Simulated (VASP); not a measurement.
# Co (Fm-3m) in VASP: a series of runs

The runs below take Co through single point, with HSE06.

All numbers are computed with VASP 6.6.1; they aren't measurements. Logs are shortened: lines on timing, memory, paths and dates and some standing lists are left out, and cuts for length are marked.

## Step 1: The cell of the first run

Symmetry: Fm-3m, No. 225, cubic system. Conventional cell: a = 3.392 Å, b = 3.392 Å, c = 3.392 Å, α = 90.00°, β = 90.00°, γ = 90.00°. Co (site symmetry m-3m) has 12 Co at 2.40 Å within 3.2 Å.

This isn't the form of Co at room conditions, which is hcp.

## Step 2: Single point, HSE06

File POSCAR:

```
Co
1.0
    0.0000000000      1.6957570625      1.6957570625
    1.6957570625      0.0000000000      1.6957570625
    1.6957570625      1.6957570625      0.0000000000
Co
1
Direct
    0.0000000000      0.0000000000      0.0000000000
```

File INCAR.step1:

```
SYSTEM = Co
PREC = Accurate
ENCUT = 520
EDIFF = 1E-5
ISMEAR = -1
SIGMA = 0.1
LREAL = .FALSE.
LASPH = .TRUE.
NELM = 60
ALGO = Normal
ISIF = 2
LWAVE = .TRUE.
LCHARG = .FALSE.
GGA = PE
NBANDS = 10
```

File INCAR.step2:

```
SYSTEM = Co
PREC = Accurate
ENCUT = 520
EDIFF = 1E-6
ISMEAR = -1
SIGMA = 0.1
LREAL = .FALSE.
LASPH = .TRUE.
NELM = 60
ALGO = Normal
ISIF = 2
LWAVE = .FALSE.
LCHARG = .FALSE.
GGA = PE
LHFCALC = .TRUE.
HFSCREEN = 0.2079
PRECFOCK = Normal
ISTART = 1
NBANDS = 10
```

File KPOINTS:

```
regular mesh
0
G
  6 6 6
  0 0 0
```

Potentials or basis: VASP PAW PBE potentials, release 64 (Co).

Launch:

```
$ cat potpaw_PBE.64/Co/POTCAR > POTCAR
$ cp INCAR.step1 INCAR
$ mpirun -np 1 vasp_std > vasp.out
$ cp INCAR.step2 INCAR
$ mpirun -np 1 vasp_std > vasp.out
```

OUTCAR:

```text
SYSTEM = Co
   PREC = Accurate
   ENCUT = 520
   EDIFF = 1E-6
   ISMEAR = -1
   LREAL = .FALSE.
   LASPH = .TRUE.
   NELM = 60
   ISIF = 2
   GGA = PE
   LHFCALC = .TRUE.
   HFSCREEN = 0.2079
   PRECFOCK = Normal
   ISTART = 1

 ion  position               nearest neighbor table
   1  0.000  0.000  0.000-

  LATTYP: Found a face centered cubic cell.
 ALAT       =     3.3915141250

  Lattice vectors:

 A1 = (   0.0000000000,   1.6957570625,   1.6957570625)
 A2 = (   1.6957570625,   0.0000000000,   1.6957570625)
 A3 = (   1.6957570625,   1.6957570625,   0.0000000000)

Analysis of symmetry for initial positions (statically):
=====================================================================
 Subroutine PRICEL returns:
 Original cell was already a primitive cell.

 Routine SETGRP: Setting up the symmetry group for a
 face centered cubic supercell.

 Subroutine GETGRP returns: Found 48 space group operations
 (whereof 48 operations were pure point group operations)
 out of a pool of 48 trial point group operations.

The static configuration has the point symmetry O_h .

Analysis of symmetry for dynamics (positions and initial velocities):
=====================================================================
 Subroutine PRICEL returns:
 Original cell was already a primitive cell.

 Routine SETGRP: Setting up the symmetry group for a
 face centered cubic supercell.

 Subroutine GETGRP returns: Found 48 space group operations
 (whereof 48 operations were pure point group operations)
 out of a pool of 48 trial point group operations.

The dynamic configuration has the point symmetry O_h .

 Subroutine INISYM returns: Found 48 space group operations
 (whereof 48 operations are pure point group operations),
 and found     1 'primitive' translations

----------------------------------------------------------------------------------------

                                     Primitive cell

  volume of cell :       9.7526

  direct lattice vectors                    reciprocal lattice vectors
     0.000000000  1.695757063  1.695757063    -0.294853556  0.294853556  0.294853556
     1.695757063  0.000000000  1.695757063     0.294853556 -0.294853556  0.294853556
     1.695757063  1.695757063  0.000000000     0.294853556  0.294853556 -0.294853556

  length of vectors
     2.398162636  2.398162636  2.398162636     0.510701340  0.510701340  0.510701340

  position of ions in fractional coordinates (direct lattice)
     0.000000000  0.000000000  0.000000000

  ion indices of the primitive-cell ions
   primitive index   ion index
                 1           1

----------------------------------------------------------------------------------------

 KPOINTS: regular mesh

Automatic generation of k-mesh.
 Grid dimensions read from file:
 generate k-points for:    6    6    6

 Generating k-lattice:

  Cartesian coordinates                     Fractional coordinates (reciprocal lattice)
    -0.049142259  0.049142259  0.049142259     0.166666667  0.000000000  0.000000000
     0.049142259 -0.049142259  0.049142259     0.000000000  0.166666667  0.000000000
     0.049142259  0.049142259 -0.049142259     0.000000000  0.000000000  0.166666667

  Length of vectors
     0.085116890  0.085116890  0.085116890

  Shift w.r.t. Gamma in fractional coordinates (k-lattice)
     0.000000000  0.000000000  0.000000000

 Subroutine IBZKPT returns following result:
 ===========================================

 Found     16 irreducible k-points:

 Following reciprocal coordinates:
            Coordinates               Weight
  0.000000  0.000000  0.000000      1.000000
  0.166667  0.000000  0.000000      8.000000
  0.333333  0.000000  0.000000      8.000000
  0.500000  0.000000  0.000000      4.000000
  0.166667  0.166667  0.000000      6.000000
  0.333333  0.166667  0.000000     24.000000
[... 8 lines left out ...]
 -0.333333  0.333333  0.166667     24.000000
 -0.333333  0.500000  0.166667     12.000000
   k-points           NKPTS =     16   k-points in BZ     NKDIM =    216   number of bands    NBANDS=     10
   number of dos      NEDOS =    301   number of ions     NIONS =      1
   total plane-waves  NPLWV =   5832
   dimension x,y,z NGX =    18 NGY =   18 NGZ =   18
   dimension x,y,z NGXF=    36 NGYF=   36 NGZF=   36
   ions per type =               1
   NGX,Y,Z   is equivalent  to a cutoff of  12.48, 12.48, 12.48 a.u.
   NGXF,Y,Z  is equivalent  to a cutoff of  24.96, 24.96, 24.96 a.u.
 SYSTEM =  Co
   PREC   = accura    normal or accurate (medium, high low for compatibility)
   ISTART =      1    job   : 0-new  1-cont  2-samecut
   ICHARG =      0    charge: 1-file 2-atom 10-const
   ISPIN  =      1    spin polarized calculation?
   LNONCOLLINEAR =      F non collinear calculations
   LSORBIT =      F    spin-orbit coupling
   LASPH  =      T    aspherical Exc in radial PAW
   ENCUT  =  520.0 eV  38.22 Ry    6.18 a.u.   4.46  4.46  4.46*2*pi/ulx,y,z
   NELM   =     60;   NELMIN=  2; NELMDL=  0     # of ELM steps
   EDIFF  = 0.1E-05   stopping-criterion for ELM
   LREAL  =      F    real-space projection
   EDIFFG = 0.1E-04   stopping-criterion for IOM
   NSW    =      0    number of steps for IOM
   IBRION =     -1    ionic relax: 0-MD 1-quasi-New 2-CG
   NFREE  =      0    steps in history (QN), initial steepest desc. (CG)
   ISIF   =      2    stress and relaxation
   ISYM   =      3    0-nonsym 1-usesym 2-fastsym
   POTIM  = 0.5000    time-step for ionic-motion
   TEBEG  =    0.0;   TEEND  =   0.0 temperature during run
   PSTRESS=    0.0 pullay stress
   NELECT =       9.0000    total number of electrons
   NUPDOWN=      -1.0000    fix difference up-down
   EMIN   =  10.00;   EMAX   =-10.00  energy-range for DOS
   EFERMI =   0.00;   METHOD = LEGACY
   ISMEAR =    -1;   SIGMA  =   0.10  broadening in eV -4-tet -1-fermi 0-gaus
   EFERMI_NEDOS =   21; number of points for ismear=-14 and -15
   IALGO  =     38    algorithm
   IMIX   =      1    mixing-type and parameters
     AMIX     =   0.40;   BMIX     =  1.00
     AMIX_MAG =   1.60;   BMIX_MAG =  1.00
  volume/ion in A,a.u.               =       9.75        65.81
  Fermi-wavevector in a.u.,A,eV,Ry     =   1.593855  3.011948 34.563866  2.540372
  Thomas-Fermi vector in A             =   2.692020
   LORBIT       =      0    0 simple, 1 ext, 2 COOP (PROOUT), +10 PAW based schemes
   GGA     = PE    functional components
   LHFCALC =     T    Hartree Fock is set to
   PRECFOCK=normal    Normal, Fast or Accurate (Low or Medium for compatibility)
   ENCUT4O =  -1.0   cutoff for four orbital integrals eV
   NKREDX  =     1    reduce k-point grid by
   NKREDY  =     1    reduce k-point grid by
   NKREDZ  =     1    reduce k-point grid by
   AEXX    =    0.2500 exact exchange contribution
   HFSCREEN=    0.2079 screening length (either q_TF or 0.3 A-1)
   HFSCREENC=   0.2079 screening length for correlation (either q_TF or 0.3 A-1)
   ENCUTFOCK=  -1.0 apply spherical cutoff to Coloumb kernel
   IVDW    =     0    specifies the selected vdW correction
   LEPSILON=     F    determine dielectric tensor
   LRPA    =     F    only Hartree local field effects (RPA)
 non-spin polarized calculation
  energy-cutoff  :      520.00
  volume of cell :        9.75
 maximum number of plane-waves:       274
 NGX is ok and might be reduce to    18
  NGX = 14; NGY = 14; NGZ = 14

 number of electron       9.0000008 magnetization

 Free energy of the ion-electron system (eV)
  ---------------------------------------------------
  ext. energy  EPLUGINS =         0.00000000
  ---------------------------------------------------
  free energy    TOTEN  =        -7.96732958 eV

  energy without entropy =       -7.90498913  energy(sigma->0) =       -7.93615936

 E-fermi :  11.1592     XC(G=0): -11.3894

 val. band max:       11.1436545453   @ k =   0.3333   0.1667   0.0000
 cond. band min:      11.1750687048   @ k =  -0.1667   0.1667   0.0000
 fundamental gap:      0.0314141595
 Fermi energy:        11.1592199079

 k-point     1 :       0.0000    0.0000    0.0000
  band No.  band energies     occupation
      1       0.9054      2.00000
      2       8.7650      2.00000
      3       8.7650      2.00000
      4       8.7650      2.00000
      5       9.3238      2.00000
      6       9.3238      2.00000
      7      36.7566      0.00000
      8      42.4848      0.00000
      9      42.4848      0.00000
     10      42.4848      0.00000

 k-point     2 :       0.1667    0.0000    0.0000
  band No.  band energies     occupation
      1       2.1983      2.00000
      2       8.4294      2.00000
      3       8.8267      2.00000
      4       8.8267      2.00000
      5       9.5780      2.00000
      6       9.5780      2.00000
      7      33.4650      0.00000
      8      38.0532      0.00000
      9      41.6766      0.00000
     10      41.6766      0.00000

 k-point     3 :       0.3333    0.0000    0.0000
  band No.  band energies     occupation
      1       4.7557      2.00000
      2       8.2875      2.00000
      3       8.2875      2.00000
      4       8.9009      2.00000
      5      10.9220      1.82941
      6      10.9220      1.82939
      7      25.2739      0.00000
      8      36.3149      0.00000
      9      40.8190      0.00000
     10      40.8190      0.00000

 k-point     4 :       0.5000    0.0000    0.0000
  band No.  band energies     occupation
      1       5.3156      2.00000
      2       8.0088      2.00000
      3       8.0088      2.00000
      4      11.3566      0.24404
      5      11.7332      0.00641
      6      11.7332      0.00641
      7      20.4502      0.00000
      8      35.3087      0.00000
      9      40.4064      0.00000
     10      40.4064      0.00000
[... 118 lines left out ...]
 k-point    14 :       0.5000    0.3333    0.1667
  band No.  band energies     occupation
      1       5.9337      2.00000
      2       7.2269      2.00000
      3       8.0072      2.00000
      4       9.5073      2.00000
      5      11.4112      0.14893
      6      14.2598      0.00000
      7      26.7676      0.00000
      8      27.7319      0.00000
      9      31.8518      0.00000
     10      41.8128      0.00000

 k-point    15 :      -0.3333    0.3333    0.1667
  band No.  band energies     occupation
      1       6.2619      2.00000
      2       7.1416      2.00000
      3       8.2467      2.00000
      4       9.1812      2.00000
      5      12.0889      0.00018
      6      18.4163      0.00000
      7      20.9755      0.00000
      8      27.8401      0.00000
      9      29.3231      0.00000
     10      42.3527      0.00000

 k-point    16 :      -0.3333    0.5000    0.1667
  band No.  band energies     occupation
      1       5.4465      2.00000
      2       6.8091      2.00000
      3       9.3013      2.00000
      4       9.6512      2.00000
      5      12.5869      0.00000
      6      19.0073      0.00000
      7      23.8802      0.00000
      8      24.7076      0.00000
      9      26.7669      0.00000
     10      40.8788      0.00000

------------------------ aborting loop because EDIFF is reached ----------------------------------------

  FORCE on cell =-STRESS in cart. coord.  units (eV):
  Direction    XX          YY          ZZ          XY          YZ          ZX
  --------------------------------------------------------------------------------------
  -------------------------------------------------------------------------------------
  Total        0.4514002      0.4514002      0.4514002      0.0000000     -0.0000000      0.0000000
  in kB       74.1568829     74.1568829     74.1568829      0.0000000     -0.0000000      0.0000000
  external PRESSURE =      74.1568829 kB  Pullay stress =       0.0000000 kB

 VOLUME and BASIS-vectors are now :
 -----------------------------------------------------------------------------
  energy-cutoff  :      520.00
  volume of cell :        9.75
      direct lattice vectors                 reciprocal lattice vectors
     0.000000000  1.695757063  1.695757063    -0.294853556  0.294853556  0.294853556
     1.695757063  0.000000000  1.695757063     0.294853556 -0.294853556  0.294853556
     1.695757063  1.695757063  0.000000000     0.294853556  0.294853556 -0.294853556

 POSITION                                       TOTAL-FORCE (eV/Angst)
 -----------------------------------------------------------------------------------
      0.00000      0.00000      0.00000         0.000000      0.000000      0.000000
 -----------------------------------------------------------------------------------
    total drift:                                0.000000      0.000000      0.000000

  FREE ENERGIE OF THE ION-ELECTRON SYSTEM (eV)
  ---------------------------------------------------
  free  energy   TOTEN  =        -7.9673295815 eV

  energy  without entropy=       -7.9049891330  energy(sigma->0) =       -7.93615936
```

Wall time 8.7 min (1 thread of Intel Xeon 8259CL, shared host); peak memory 0.22 GiB.

Results:

```yaml
Free_energy: -7.9673 eV
Pressure: 7.4 GPa
Band_gap_on_the_k_mesh: zero (an odd number of electrons rules out a gap without spin polarisation)
```

Levels at points of the mesh, in eV from the Fermi level:
| k point | band 1 | band 2 | band 3 | band 4 | band 5 | band 6 | band 7 | band 8 |
| --- | --- | --- | --- | --- | --- | --- | --- | --- |
| (0.00, 0.00, 0.00) | -10.25 | -2.39 | -2.39 | -2.39 | -1.84 | -1.84 | 25.60 | 31.33 |
| (0.50, 0.00, 0.00) | -5.84 | -3.15 | -3.15 | 0.20 | 0.57 | 0.57 | 9.29 | 24.15 |
| (0.50, 0.50, 0.00) | -6.53 | -5.16 | -0.73 | 1.39 | 1.39 | 3.59 | 12.65 | 17.93 |

Caveat: the k points lie up to 0.53 Å⁻¹ apart, too coarse for converged energies and pressures of a metal; the PAW data sets were made with another functional, which shifts forces and pressure a little; the run has no spin polarisation. Spin polarisation is off, so any magnetic state and its effect on volume and gap are missing.

## Step 3: Single point, HSE06

POSCAR is that of step 2.

File INCAR.step1:

```
ALGO     = Normal         # electronic algorithm
EDIFF    = 1E-5           # SCF threshold, eV
ENCUT    = 520            # plane-wave cutoff, eV
GGA      = PE             # functional
ISIF     = 2              # what is computed and relaxed
ISMEAR   = -1             # smearing method
LASPH    = True           # aspherical terms in the spheres
LCHARG   = False          # write CHGCAR
LREAL    = False          # projectors in reciprocal space
LWAVE    = True           # write WAVECAR
NBANDS   = 10             # bands
NELM     = 60             # most SCF steps
PREC     = Accurate       # precision mode
SIGMA    = 0.1            # smearing width, eV
```

File INCAR.step2:

```
ALGO     = Normal         # electronic algorithm
EDIFF    = 1E-6           # SCF threshold, eV
ENCUT    = 520            # plane-wave cutoff, eV
GGA      = PE             # functional
HFSCREEN = 0.2079         # screening, 1/A
ISIF     = 2              # what is computed and relaxed
ISMEAR   = -1             # smearing method
ISTART   = 1            
LASPH    = True           # aspherical terms in the spheres
LCHARG   = False          # write CHGCAR
LHFCALC  = True           # exact exchange
LREAL    = False          # projectors in reciprocal space
LWAVE    = False          # write WAVECAR
NBANDS   = 10             # bands
NELM     = 60             # most SCF steps
PREC     = Accurate       # precision mode
PRECFOCK = Normal       
SIGMA    = 0.1            # smearing width, eV
```

File KPOINTS:

```
k-points
0
Gamma
  6 6 6
```

Potentials or basis: VASP PAW PBE potentials, release 64 (Co).

Launch:

```
$ cat potpaw_PBE.64/Co/POTCAR > POTCAR
$ cp INCAR.step1 INCAR
$ mpirun -np 1 vasp_std > vasp.out
$ cp INCAR.step2 INCAR
$ mpirun -np 1 vasp_std > vasp.out
```

Wall time 8.6 min (1 thread of Intel Xeon 8259CL, shared host); peak memory 0.22 GiB.

Results (log left out):

```
Free energy            : -7.9673 eV
Pressure               : 7.4 GPa
Band gap on the k mesh : zero (an odd number of electrons rules out a gap without spin polarisation)
```

Levels at points of the mesh, in eV from the Fermi level:
| k point | band 1 | band 2 | band 3 | band 4 | band 5 | band 6 | band 7 | band 8 | band 9 |
| --- | --- | --- | --- | --- | --- | --- | --- | --- | --- |
| (0.00, 0.00, 0.00) | -10.25 | -2.39 | -2.39 | -2.39 | -1.84 | -1.84 | 25.60 | 31.33 | 31.33 |
| (0.50, 0.00, 0.00) | -5.84 | -3.15 | -3.15 | 0.20 | 0.57 | 0.57 | 9.29 | 24.15 | 29.25 |
| (0.50, 0.50, 0.00) | -6.53 | -5.16 | -0.73 | 1.39 | 1.39 | 3.59 | 12.65 | 17.93 | 17.93 |

Caveat: the k points lie up to 0.53 Å⁻¹ apart, too coarse for converged energies and pressures of a metal; the PAW data sets were made with another functional, which shifts forces and pressure a little; the run has no spin polarisation.

[end of part 1 of 2]
